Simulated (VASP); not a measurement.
**ZnS: single point with PBE**

ZnS:

```
CELL_PARAMETERS angstrom
3.84924 0.00000 0.00000
0.00000 5.44365 0.00000
0.00000 0.00000 3.84924
ATOMIC_POSITIONS crystal
Zn 0.00000 0.00000 0.00000
Zn 0.50000 0.50000 0.50000
S 0.50000 0.25000 0.00000
S 0.00000 0.75000 0.50000
```

```yaml
Program: VASP 6.6.1
Task: single point
Functional: PBE
Potentials_or_basis: VASP PAW PBE potentials, release 64 (Zn, S)
Cutoff: 500 eV
k_mesh: 6 × 4 × 6
Occupations: gaussian, width 0.1 eV
Spin: no spin polarisation
```

```yaml
Pressure: 0.1 GPa
Band_gap_on_the_k_mesh: 2.02 eV
```

Levels at points of the mesh, in eV from the valence-band top:
```
           k point  band 14  band 15  band 16  band 17  band 18  band 19  band 20  band 21  band 22  band 23
(0.00, 0.00, 0.00)    -2.14    -2.14     0.00     0.00     0.00     2.02     3.46     4.07     6.41     6.41
(0.50, 0.00, 0.00)    -3.88    -2.43    -2.43    -0.87    -0.87     4.78     4.78     6.66     6.66     7.25
(0.00, 0.50, 0.00)    -2.54    -1.19    -1.19    -1.19    -1.19     4.44     4.44     4.58     4.58     8.50
(0.50, 0.50, 0.00)    -5.15    -0.83    -0.83    -0.83    -0.83     3.27     3.27     6.94     6.94     6.94
(0.50, 0.00, 0.50)    -4.47    -2.14    -2.14    -2.14    -2.14     3.46     3.46     4.07     4.07    10.83
(0.50, 0.50, 0.50)    -4.48    -2.64    -2.64    -2.63    -2.63     5.71     5.71     5.94     5.94     7.83
```

It used 67 s of CPU time on 1 thread of Intel Xeon 8481C, on a shared host.
